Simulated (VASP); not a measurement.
# CsI (Pm-3m) in VASP: further runs

Aim: see how the results for CsI move with the level of theory and the settings. Levels: PBE, PBE+D3(BJ). Tasks: single point.

Everything below comes from runs of VASP 6.6.1. Logs are shortened: lines on timing, memory, paths and dates and some standing lists are left out, and cuts for length are marked.

## (1) The cell of the first run

It takes space group Pm-3m (No. 221, cubic). Conventional cell: a = 4.567 Å, b = 4.567 Å, c = 4.567 Å, α = 90.00°, β = 90.00°, γ = 90.00°. Cs (site symmetry m-3m) has 8 I at 3.95 Å and 6 Cs at 4.57 Å within 5.2 Å. I (site symmetry m-3m) has 8 Cs at 3.95 Å and 6 I at 4.57 Å within 5.2 Å.

## (2) Single point, PBE

INCAR

```
PREC = Accurate
ENCUT = 500
EDIFF = 1E-6
ISMEAR = -1
SIGMA = 0.03
LREAL = False
LASPH = True
NELM = 120
ALGO = Normal
ISIF = 2
LWAVE = False
LCHARG = True
GGA = PE
LELF = True
LVHAR = True
NBANDS = 15
GGA_COMPAT = False
```

KPOINTS

```
regular mesh
0
Gamma
  2 2 2
```

POSCAR

```
CsI
1.0
    4.5667000000      0.0000000000      0.0000000000
    0.0000000000      4.5667000000      0.0000000000
    0.0000000000      0.0000000000      4.5667000000
Cs I
1 1
Direct
    0.0000000000      0.0000000000      0.0000000000
    0.5000000000      0.5000000000      0.5000000000
```

Potentials or basis: VASP PAW PBE potentials, release 64 (Cs_sv, I).

On the command line:

```console
$ cat potpaw_PBE.64/Cs_sv/POTCAR potpaw_PBE.64/I/POTCAR > POTCAR
$ mpirun -np 1 vasp_std > vasp.out
```

OUTCAR:

```text
PREC = Accurate
   ENCUT = 500
   EDIFF = 1E-6
   ISMEAR = -1
   LREAL = False
   LASPH = True
   NELM = 120
   ISIF = 2
   GGA = PE

 ion  position               nearest neighbor table
   1  0.000  0.000  0.000-
   2  0.500  0.500  0.500-

  LATTYP: Found a simple cubic cell.
 ALAT       =     4.5667000000

  Lattice vectors:

 A1 = (   4.5667000000,   0.0000000000,   0.0000000000)
 A2 = (   0.0000000000,   4.5667000000,   0.0000000000)
 A3 = (   0.0000000000,   0.0000000000,   4.5667000000)

Analysis of symmetry for initial positions (statically):
=====================================================================
 Subroutine PRICEL returns:
 Original cell was already a primitive cell.

 Routine SETGRP: Setting up the symmetry group for a
 simple cubic supercell.

 Subroutine GETGRP returns: Found 48 space group operations
 (whereof 48 operations were pure point group operations)
 out of a pool of 48 trial point group operations.

The static configuration has the point symmetry O_h .

Analysis of symmetry for dynamics (positions and initial velocities):
=====================================================================
 Subroutine PRICEL returns:
 Original cell was already a primitive cell.

 Routine SETGRP: Setting up the symmetry group for a
 simple cubic supercell.

 Subroutine GETGRP returns: Found 48 space group operations
 (whereof 48 operations were pure point group operations)
 out of a pool of 48 trial point group operations.

The dynamic configuration has the point symmetry O_h .

 Subroutine INISYM returns: Found 48 space group operations
 (whereof 48 operations are pure point group operations),
 and found     1 'primitive' translations

----------------------------------------------------------------------------------------

                                     Primitive cell

  volume of cell :      95.2374

  direct lattice vectors                    reciprocal lattice vectors
     4.566700000  0.000000000  0.000000000     0.218976504  0.000000000  0.000000000
     0.000000000  4.566700000  0.000000000     0.000000000  0.218976504  0.000000000
     0.000000000  0.000000000  4.566700000     0.000000000  0.000000000  0.218976504

  length of vectors
     4.566700000  4.566700000  4.566700000     0.218976504  0.218976504  0.218976504

  position of ions in fractional coordinates (direct lattice)
     0.000000000  0.000000000  0.000000000
     0.500000000  0.500000000  0.500000000

  ion indices of the primitive-cell ions
   primitive index   ion index
                 1           1
                 2           2

----------------------------------------------------------------------------------------

 KPOINTS: regular mesh

Automatic generation of k-mesh.
 Grid dimensions read from file:
 generate k-points for:    2    2    2

 Generating k-lattice:

  Cartesian coordinates                     Fractional coordinates (reciprocal lattice)
     0.109488252  0.000000000  0.000000000     0.500000000  0.000000000  0.000000000
     0.000000000  0.109488252  0.000000000     0.000000000  0.500000000  0.000000000
     0.000000000  0.000000000  0.109488252     0.000000000  0.000000000  0.500000000

  Length of vectors
     0.109488252  0.109488252  0.109488252

  Shift w.r.t. Gamma in fractional coordinates (k-lattice)
     0.000000000  0.000000000  0.000000000

 Subroutine IBZKPT returns following result:
 ===========================================

 Found      4 irreducible k-points:

 Following reciprocal coordinates:
            Coordinates               Weight
  0.000000  0.000000  0.000000      1.000000
  0.500000  0.000000  0.000000      3.000000
  0.500000  0.500000  0.000000      3.000000
  0.500000  0.500000  0.500000      1.000000
   k-points           NKPTS =      4   k-points in BZ     NKDIM =      4   number of bands    NBANDS=     15
   number of dos      NEDOS =    301   number of ions     NIONS =      2
   total plane-waves  NPLWV =  46656
   dimension x,y,z NGX =    36 NGY =   36 NGZ =   36
   dimension x,y,z NGXF=    72 NGYF=   72 NGZF=   72
   ions per type =               1   1
   NGX,Y,Z   is equivalent  to a cutoff of  13.11, 13.11, 13.11 a.u.
   NGXF,Y,Z  is equivalent  to a cutoff of  26.21, 26.21, 26.21 a.u.
 SYSTEM =  unknown system
   PREC   = accura    normal or accurate (medium, high low for compatibility)
   ISTART =      0    job   : 0-new  1-cont  2-samecut
   ICHARG =      2    charge: 1-file 2-atom 10-const
   ISPIN  =      1    spin polarized calculation?
   LNONCOLLINEAR =      F non collinear calculations
   LSORBIT =      F    spin-orbit coupling
   LASPH  =      T    aspherical Exc in radial PAW
   ENCUT  =  500.0 eV  36.75 Ry    6.06 a.u.   8.33  8.33  8.33*2*pi/ulx,y,z
   NELM   =    120;   NELMIN=  2; NELMDL= -5     # of ELM steps
   EDIFF  = 0.1E-05   stopping-criterion for ELM
   LREAL  =      F    real-space projection
   EDIFFG = 0.1E-04   stopping-criterion for IOM
   NSW    =      0    number of steps for IOM
   IBRION =     -1    ionic relax: 0-MD 1-quasi-New 2-CG
   NFREE  =      0    steps in history (QN), initial steepest desc. (CG)
   ISIF   =      2    stress and relaxation
   ISYM   =      2    0-nonsym 1-usesym 2-fastsym
   POTIM  = 0.5000    time-step for ionic-motion
   TEBEG  =    0.0;   TEEND  =   0.0 temperature during run
   PSTRESS=    0.0 pullay stress
   NELECT =      16.0000    total number of electrons
   NUPDOWN=      -1.0000    fix difference up-down
   EMIN   =  10.00;   EMAX   =-10.00  energy-range for DOS
   EFERMI =   0.00;   METHOD = LEGACY
   ISMEAR =    -1;   SIGMA  =   0.03  broadening in eV -4-tet -1-fermi 0-gaus
   EFERMI_NEDOS =   21; number of points for ismear=-14 and -15
   IALGO  =     38    algorithm
   IMIX   =      4    mixing-type and parameters
     AMIX     =   0.40;   BMIX     =  1.00
     AMIX_MAG =   1.60;   BMIX_MAG =  1.00
  volume/ion in A,a.u.               =      47.62       321.35
  Fermi-wavevector in a.u.,A,eV,Ry     =   0.903328  1.707043 11.102385  0.816002
  Thomas-Fermi vector in A             =   2.026641
   LORBIT       =      0    0 simple, 1 ext, 2 COOP (PROOUT), +10 PAW based schemes
   GGA     = PE    functional components
   LHFCALC =     F    Hartree Fock is set to
   AEXX    =    0.0000 exact exchange contribution
   IVDW    =     0    specifies the selected vdW correction
   LEPSILON=     F    determine dielectric tensor
   LRPA    =     F    only Hartree local field effects (RPA)
 non-spin polarized calculation
  energy-cutoff  :      500.00
  volume of cell :       95.24
 maximum number of plane-waves:      2469
 NGX is ok and might be reduce to    36
   NGX = 17   NGY = 17   NGZ = 17

 number of electron      16.0000003 magnetization

 Free energy of the ion-electron system (eV)
  ---------------------------------------------------
  ext. energy  EPLUGINS =         0.00000000
  ---------------------------------------------------
  free energy    TOTEN  =        -5.21002387 eV

  energy without entropy =       -5.21002387  energy(sigma->0) =       -5.21002387

 E-fermi :   1.6787     XC(G=0):  -7.7331

 val. band max:        0.9228745810   @ k =   0.5000   0.5000   0.0000
 cond. band min:       4.7351056996   @ k =   0.0000   0.0000   0.0000
 fundamental gap:      3.8122311186
 Fermi energy:         1.6787237155

 k-point     1 :       0.0000    0.0000    0.0000
  band No.  band energies     occupation
      1     -19.6161      2.00000
      2      -9.7053      2.00000
      3      -6.3138      2.00000
      4      -6.3138      2.00000
      5      -6.3138      2.00000
      6       0.8300      2.00000
      7       0.8300      2.00000
      8       0.8300      2.00000
      9       4.7351      0.00000
     10       5.0168      0.00000
     11       5.0168      0.00000
     12       8.5661      0.00000
     13       8.5661      0.00000
     14       8.5661      0.00000
     15      11.0521      0.00000

 k-point     2 :       0.5000    0.0000    0.0000
  band No.  band energies     occupation
      1     -19.5916      2.00000
      2      -9.7255      2.00000
      3      -6.4381      2.00000
      4      -6.2515      2.00000
      5      -6.2515      2.00000
      6      -0.6588      2.00000
      7       0.6724      2.00000
      8       0.6724      2.00000
      9       6.0102      0.00000
     10       7.3592      0.00000
     11       7.5803      0.00000
     12       7.7025      0.00000
     13       8.7205      0.00000
     14       8.7205      0.00000
     15       9.1972      0.00000

 k-point     3 :       0.5000    0.5000    0.0000
  band No.  band energies     occupation
      1     -19.5695      2.00000
      2      -9.5331      2.00000
      3      -6.6734      2.00000
      4      -6.6734      2.00000
      5      -6.2126      2.00000
      6       0.0489      2.00000
      7       0.0489      2.00000
      8       0.9229      2.00000
      9       5.0732      0.00000
     10       5.7729      0.00000
     11       6.9202      0.00000
     12       6.9202      0.00000
     13      10.3412      0.00000
     14      10.4049      0.00000
     15      10.5957      0.00000

 k-point     4 :       0.5000    0.5000    0.5000
  band No.  band energies     occupation
      1     -19.5487      2.00000
      2      -9.4262      2.00000
      3      -6.5641      2.00000
      4      -6.5641      2.00000
      5      -6.5641      2.00000
      6      -0.4023      2.00000
      7      -0.4023      2.00000
      8      -0.4023      2.00000
      9       8.0233      0.00000
     10       8.0233      0.00000
     11       8.0233      0.00000
     12       8.7021      0.00000
     13       8.7021      0.00000
     14       8.7021      0.00000
     15      10.5714      0.00000

------------------------ aborting loop because EDIFF is reached ----------------------------------------

  FORCE on cell =-STRESS in cart. coord.  units (eV):
  Direction    XX          YY          ZZ          XY          YZ          ZX
  --------------------------------------------------------------------------------------
  -------------------------------------------------------------------------------------
  Total        1.0079810      1.0079810      1.0079810     -0.0000000     -0.0000000     -0.0000000
  in kB       16.9572525     16.9572525     16.9572525     -0.0000000     -0.0000000     -0.0000000
  external PRESSURE =      16.9572525 kB  Pullay stress =       0.0000000 kB

 VOLUME and BASIS-vectors are now :
 -----------------------------------------------------------------------------
  energy-cutoff  :      500.00
  volume of cell :       95.24
      direct lattice vectors                 reciprocal lattice vectors
     4.566700000  0.000000000  0.000000000     0.218976504  0.000000000  0.000000000
     0.000000000  4.566700000  0.000000000     0.000000000  0.218976504  0.000000000
     0.000000000  0.000000000  4.566700000     0.000000000  0.000000000  0.218976504

 POSITION                                       TOTAL-FORCE (eV/Angst)
 -----------------------------------------------------------------------------------
      0.00000      0.00000      0.00000         0.000000      0.000000      0.000000
      2.28335      2.28335      2.28335         0.000000      0.000000      0.000000
 -----------------------------------------------------------------------------------
    total drift:                               -0.000000      0.000000      0.000000

  FREE ENERGIE OF THE ION-ELECTRON SYSTEM (eV)
  ---------------------------------------------------
  free  energy   TOTEN  =        -5.2100238700 eV

  energy  without entropy=       -5.2100238700  energy(sigma->0) =       -5.21002387
```

Run time: 12 s. Hardware: 1 thread of Intel Xeon 8259CL, shared host; peak memory 0.2 GiB.

Results:

| Item | Value |
| --- | --- |
| Free energy | -5.2100 eV |
| Pressure | 1.7 GPa |
| Band gap on the k mesh | 3.81 eV (least direct gap 3.91 eV) |

Caveat: the k points lie up to 0.69 Å⁻¹ apart; spin-orbit coupling is left out, which moves the levels of the heavy elements. A k mesh can miss the band edges.

[end of part 1 of 2]
